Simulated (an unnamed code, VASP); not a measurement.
One calculation of SbAs4Au, two programs

File INCAR:

```
SYSTEM = SbAs4Au
PREC = Accurate ; ENCUT = 540
EDIFF = 1E-7 ; ISMEAR = 0
SIGMA = 0.1 ; LREAL = .FALSE.
LASPH = .TRUE. ; NELM = 120
ALGO = Normal ; ISIF = 3
LWAVE = .FALSE. ; LCHARG = .FALSE.
GGA = PE ; IBRION = 2
NSW = 90 ; EDIFFG = -0.04
GGA_COMPAT = .FALSE. ; NELMIN = 4
```

The input KPOINTS:

```
regular mesh
0
G
  6 6 2
  0 0 0
```

POSCAR

```
SbAs4Au
1.0
    4.8273291800      0.0000000000      0.0000000000
   -2.4136645900      4.1805897000      0.0000000000
    0.0000000000      0.0000000000      8.8891516900
Sb As Au
1 4 1
Direct
    0.0000000000      0.0000000000      0.0000000000
    0.3333333300      0.6666666700      0.5000000000
    0.6666666700      0.3333333300      0.5000000000
    0.0000000000      0.0000000000      0.7481329800
    0.0000000000      0.0000000000      0.2518670200
    0.0000000000      0.0000000000      0.5000000000
```

Input for the unnamed code:

```yaml
crystal:
  lattice:
    - [4.82732918, 0.0, 0.0]
    - [-2.41366459, 4.1805897, 0.0]
    - [0.0, 0.0, 8.88915169]
  atoms:
    - { symbol: Sb, position: [0.0, 0.0, 0.0] }
    - { symbol: As, position: [0.33333333, 0.66666667, 0.5] }
    - { symbol: As, position: [0.66666667, 0.33333333, 0.5] }
    - { symbol: As, position: [0.0, 0.0, 0.74813298] }
    - { symbol: As, position: [0.0, 0.0, 0.25186702] }
    - { symbol: Au, position: [0.0, 0.0, 0.5] }
basis:
  ecutwfc: 420
kpoints:
  mp_grid: { grid: [6, 6, 2] }
hamiltonian:
  xc: pbe
scf:
  occupations: { method: gaussian, width: 0.1 }
  lower_state_search: "off"
output:
  forces: true
  stress: true
  eigenvalues: true
relax:
  adjacent_minimum: "off"
  f_tol: 0.04
  max_steps: 70
  cell: { stress_tol: 0.4 }
```

Alike in both runs: task relaxation of cell and atoms; functional PBE; k mesh 6 × 6 × 2; occupations gaussian, width 0.1 eV; no spin polarisation.

|  | VASP | unnamed code |
| --- | --- | --- |
| version | VASP 6.6.1 | unnamed code |
| potentials or method | VASP PAW PBE potentials, release 64 (Sb_d_GW, As_d, Au_sv_GW) | scalar-relativistic, plane waves, PAW |
| plane-wave cutoff (eV) | 540 | 420 |
| valence electrons in the cell | 94 | 94 |

```csv
,VASP,unnamed code,unnamed code less VASP
"gap on the k mesh at the Fermi level, each at its own relaxed structure (eV)",none,none,-
relaxed volume (Å³/atom),34.32,34.47,+0.150
relaxed length of the cell vector where the two differ most in proportion (Å),10.443,10.318,-0.1245
```

A gap of «none» marks a metal or a gap that the smearing closes.

Spin-orbit coupling is off throughout.

Time and hardware:

|  | unnamed code | VASP |
| --- | --- | --- |
| wall time | 64 s | not given |
| run on | 1 thread | 1 core |
| processor | Intel Xeon at 2.6 GHz (Ice Lake) | Intel Xeon Platinum 8488C (Sapphire Rapids) |
| launch command | `dft run input.yaml --threads 1 --pin off --max-ram 2560MiB --backend cpu --events-out ev --progress --plain --runs-dir out` | `mpirun -np 1 vasp_std > vasp.out` |

Each time is that of a single run on a shared host, so it is rough. The unnamed code's time covers its whole relaxation, of 7 steps. The unnamed code was a development build. These times show the scale of the cost.
